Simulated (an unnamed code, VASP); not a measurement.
One calculation of InSe, two programs

```xyz
4
Lattice="2.0218 1.1673 8.7017 -2.0218 1.1673 8.7017 0.0000 -2.3346 8.7017" Properties=species:S:1:pos:R:3 pbc="T T T"
In    0.0000    0.0000    0.0651
In    0.0000    0.0000    2.8634
Se    0.0000    0.0000   16.2095
Se    0.0000    0.0000   21.5257
```

Alike in both runs: task single point; functional PBE; k mesh 10 × 10 × 10; occupations gaussian, width 0.05 eV; no spin polarisation.

```csv
,VASP,unnamed code
version,VASP 6.6.1,unnamed code
potentials or method,"VASP PAW PBE potentials, release 64 (In_d, Se)","scalar-relativistic, plane waves, PAW"
plane-wave cutoff (eV),520,500
valence electrons in the cell,38,58
```

```tsv
	VASP	unnamed code	unnamed code less VASP
gap on the k mesh at the Fermi level (eV)	0.51	0.52	+0.012
pressure (GPa)	1.7	1.6	-0.04
traceless stress, the component that is largest in VASP (GPa)	-0.07	-0.07	+0.003
rms of the force components (eV/Å)	0.108	0.099	-0.0088
```

Atom by atom the forces differ by 0.009 eV/Å (rms over components). The functional is the same, so the differences come from potentials, cutoffs and numerics. VASP's potentials hold 38 valence electrons a cell and the unnamed code's 58, so a difference there can come from the potentials and not from the codes.

Cost of the runs:

|  | VASP | unnamed code |
| --- | --- | --- |
| wall time | not given | 19 s |
| run on | 1 core | 4 threads |
| processor | Intel Xeon 6975P-C (Granite Rapids) | Arm Neoverse V2 |
| launch command | `mpirun -np 1 vasp_std > vasp.out` | `dft run input.yaml --threads 4 --pin off --max-ram 7168MiB --backend cpu --events-out ev --progress --plain --runs-dir out` |

Each time is that of a single run on a host shared with other jobs, which can slow it. A time includes anything else that the run computed. The unnamed code was a development build. These times show the scale of the cost.
